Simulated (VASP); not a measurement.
Runs of VASP 6.6.1 on Ir. The structure is that of space group Fm-3m (No. 225), or close to it. The cells are those of the table. 

```csv
task,cell,k mesh,cutoff (eV),gap on the mesh (eV),pressure (GPa)
relaxation of cell and atoms,"relaxed to 12 GPa from a = 2.691 Å, angles 60.0°, 1 atom",18 × 18 × 18,600,none,12.0
single point,"a = 2.709 Å, angles 60.0°, 1 atom",18 × 18 × 18,520,none,6.7
single point,"a = 2.667 Å, angles 60.0°, 1 atom",18 × 18 × 18,520,none,28.4
relaxation of cell and atoms,"relaxed to 25 GPa from a = 2.665 Å, angles 60.0°, 1 atom",18 × 18 × 18,600,none,24.9
single point,"a = 2.577 Å, angles 60.0°, 1 atom",20 × 20 × 20,520,none,95.9
relaxation of cell and atoms,"relaxed to 50 GPa from a = 2.624 Å, angles 60.0°, 1 atom",18 × 18 × 18,600,none,50.0
single point,"a = 2.627 Å, angles 60.0°, 1 atom",18 × 18 × 18,520,none,(a)
relaxation of cell and atoms,"relaxed from a = 2.725 Å, angles 60.0°, 1 atom",18 × 18 × 18,600,none,0.0
single point,"a = 2.721 Å, angles 60.0°, 1 atom",18 × 18 × 18,520,none,(b)
single point,"a = 2.692 Å, angles 60.0°, 1 atom",18 × 18 × 18,520,none,14.9
relaxation of cell and atoms,"relaxed to 4 GPa from a = 2.709 Å, angles 60.0°, 1 atom",18 × 18 × 18,600,none,4.0
single point,"a = 2.716 Å, angles 60.0°, 1 atom",18 × 18 × 18,520,none,3.4
```

Alike in all rows: level r2SCAN; potentials or basis VASP PAW PBE potentials, release 64 (Ir); no spin polarisation; smearing gaussian 0.1 eV.

Question: Estimate the missing entries.

Answer: (a) 54.4; (b) 1.4.

Caveats: the PAW data sets were made with another functional, which shifts forces and pressure a little; spin-orbit coupling is left out, which moves the levels of the heavy elements; the cell stands under pressure (at least some runs); the cell is relaxed towards a set pressure, so the run minimises the enthalpy, not the energy (at least some runs).

A k mesh can miss the band edges, and the runs leave out spin-orbit coupling on Ir.

A gap of «none» marks levels without a gap at the run's occupations.

Wall time of the runs: r2SCAN single point (7 runs), 72 s to 1.9 min each; r2SCAN cell relaxation (5 runs), 77 s to 3.2 min each. They ran on one MPI rank of Intel Xeon 6975P-C (Granite Rapids) or Intel Xeon Platinum 8375C (Ice Lake). Launch command: `mpirun -np 1 vasp_std > vasp.out`. Each time covers all that its run computed. The hosts were shared, so the times are rough.
